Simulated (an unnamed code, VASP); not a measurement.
**B4AsN3 in VASP and in the unnamed code**

The input POSCAR:

```
B4AsN3
1.0
    3.9535267229      0.0000000000      0.0000000000
    0.0000000000      3.9535267229      0.0000000000
    0.0000000000      0.0000000000      3.9535267229
N B As
3 4 1
Direct
    0.5000000000      0.0000000000      0.0000000000
    0.0000000000      0.5000000000      0.0000000000
    0.0000000000      0.0000000000      0.5000000000
    0.2269582761      0.7730417239      0.7730417239
    0.7730417239      0.2269582761      0.7730417239
    0.7730417239      0.7730417239      0.2269582761
    0.2269582761      0.2269582761      0.2269582761
    0.5000000000      0.5000000000      0.5000000000
```

INCAR.step1

```
SYSTEM = B4AsN3
ALGO     = Normal         ! electronic algorithm
EDIFF    = 1E-5           ! SCF threshold, eV
ENCUT    = 520            ! plane-wave cutoff, eV
GGA      = PE             ! functional
ISIF     = 2              ! what is computed and relaxed
ISMEAR   = 0              ! smearing method
LASPH    = .True.         ! aspherical terms in the spheres
LCHARG   = .False.        ! write CHGCAR
LREAL    = .False.        ! projectors in reciprocal space
LWAVE    = .True.         ! write WAVECAR
NBANDS   = 26             ! bands
NELM     = 100            ! most SCF steps
PREC     = Accurate       ! precision mode
SIGMA    = 0.01           ! smearing width, eV
```

Contents of INCAR.step2:

```
SYSTEM = B4AsN3
ALGO     = Normal         ! electronic algorithm
EDIFF    = 1E-7           ! SCF threshold, eV
ENCUT    = 520            ! plane-wave cutoff, eV
GGA      = PE             ! functional
HFSCREEN = 0.2079         ! screening, 1/A
ISIF     = 2              ! what is computed and relaxed
ISMEAR   = 0              ! smearing method
ISTART   = 1            
LASPH    = .True.         ! aspherical terms in the spheres
LCHARG   = .False.        ! write CHGCAR
LHFCALC  = .True.         ! exact exchange
LREAL    = .False.        ! projectors in reciprocal space
LWAVE    = .False.        ! write WAVECAR
NBANDS   = 26             ! bands
NELM     = 100            ! most SCF steps
PREC     = Accurate       ! precision mode
PRECFOCK = Fast         
SIGMA    = 0.01           ! smearing width, eV
```

KPOINTS

```
k-points
0
Gamma
  4 4 4
  0 0 0
```

Input for the unnamed code:

```yaml
crystal:
  lattice:
    - [3.9535267229, 0.0, 0.0]
    - [0.0, 3.9535267229, 0.0]
    - [0.0, 0.0, 3.9535267229]
  atoms:
    - { symbol: "N", position: [0.5, 0.0, 0.0] }
    - { symbol: B, position: [0.2269582761, 0.7730417239, 0.7730417239] }
    - { symbol: "N", position: [0.0, 0.5, 0.0] }
    - { symbol: B, position: [0.7730417239, 0.2269582761, 0.7730417239] }
    - { symbol: "N", position: [0.0, 0.0, 0.5] }
    - { symbol: B, position: [0.7730417239, 0.7730417239, 0.2269582761] }
    - { symbol: As, position: [0.5, 0.5, 0.5] }
    - { symbol: B, position: [0.2269582761, 0.2269582761, 0.2269582761] }
kpoints:
  mp_grid: { grid: [4, 4, 4] }
  band_path:
    path: [[0.0, 0.0, 0.0], [0.0, 0.5, 0.0], [0.5, 0.5, 0.0], [0.5, 0.5, 0.5]]
    npoints: 1
hamiltonian:
  xc: hse06
scf:
  occupations: { method: fixed }
  n_extra_bands: 6
output:
  forces: true
  stress: true
  eigenvalues: true
```

Alike in both runs: task single point; functional HSE06; k mesh 4 × 4 × 4; no spin polarisation.

|  | VASP | unnamed code |
| --- | --- | --- |
| version | VASP 6.6.1 | unnamed code |
| potentials or method | VASP PAW PBE potentials, release 64 (N, B, As) | plane waves, PAW |
| plane-wave cutoff (eV) | 520 | 420 |
| occupations | gaussian, width 0.01 eV | fixed |
| valence electrons in the cell | 32 | 42 |

```csv
,VASP,unnamed code,unnamed code less VASP
gap on the k mesh at the Fermi level (eV),1.77,1.77,+0.001
pressure (GPa),-2.8,-3.3,-0.49
rms of the force components (eV/Å),0.113,0.088,-0.0255
```

VASP's potentials hold 32 valence electrons a cell and the unnamed code's 42, so a difference there can come from the potentials and not from the codes. The unnamed code's warnings: stress exchange threshold loose, stress scf threshold loose.

Run times:

|  | VASP | unnamed code |
| --- | --- | --- |
| wall time | not given | 25 s |
| run on | 1 core | 4 threads |
| processor | Intel Xeon Platinum 8259CL (Skylake/Cascade Lake) | Arm Neoverse V2 |
| launch command | `mpirun -np 1 vasp_std > vasp.out` | `dft run input.yaml --threads 4 --pin off --max-ram 6451MiB --backend cpu --events-out ev --progress --plain --runs-dir out` |

Each time is that of a single run on a host shared with other jobs, which can slow it. A run may also have computed things that aren't shown. The unnamed code was a development build. These times show the scale of the cost.
